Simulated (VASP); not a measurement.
## Ca5O: single point with PBE

The system is Ca5O.

```xyz
6
Lattice="-3.2815 3.2815 5.5008 3.2815 -3.2815 5.5008 3.2815 3.2815 -5.5008" Properties=species:S:1:pos:R:3 pbc="T T T"
Ca    0.0000    0.0000    3.4365
Ca    0.0000    0.0000    7.5650
Ca    0.0000    3.2815    0.0000
Ca    3.2815    0.0000    0.0000
Ca    0.0000    0.0000    0.0000
O     0.0000    0.0000    5.5008
```

The cell was generated, and may not be a known phase.

```yaml
Program: VASP 6.6.1
Task: single point
Functional: PBE
Potentials_or_basis: VASP PAW PBE potentials, release 64 (Ca_sv, O)
Cutoff: 520 eV
k_mesh: 8 × 8 × 8
Occupations: gaussian, width 0.1 eV
Spin: no spin polarisation
```

* Pressure: 0.1 GPa
* Largest force: 0.092 eV/Å
* Band gap on the k mesh: zero (bands 28 and 29 overlap by 0.37 eV)

Forces on the atoms (eV/Å):
```
Ca   0.000  0.000 -0.092
Ca   0.000  0.000  0.092
Ca   0.000  0.000  0.000
Ca   0.000  0.000  0.000
Ca   0.000  0.000  0.000
O    0.000  0.000  0.000
```

Stress tensor (GPa, compression positive):
```
-0.01  0.00  0.00
 0.00 -0.01  0.00
 0.00  0.00  0.22
```

Levels at points of the mesh, in eV from the Fermi level:
```tsv
k point	band 25	band 26	band 27	band 28	band 29	band 30	band 31	band 32
(0.00, 0.00, 0.00)	-3.35	-0.15	-0.03	-0.03	0.08	0.24	0.90	0.92
(0.50, 0.00, 0.00)	-2.00	-1.74	-0.25	0.04	0.20	0.20	0.77	0.81
(0.50, 0.50, 0.00)	-1.71	-1.22	-0.52	-0.38	-0.18	0.04	1.05	1.10
(0.50, 0.50, 0.50)	-2.48	-1.63	-0.48	0.11	0.39	0.39	0.52	0.52
```

Run time: 27 min on 1 thread of AMD EPYC 7R43 64-Core Processor (Zen 3), on a shared host, peak memory 0.61 GiB.

Caveat: semilocal functionals underestimate gaps, and a narrow one can read as zero.
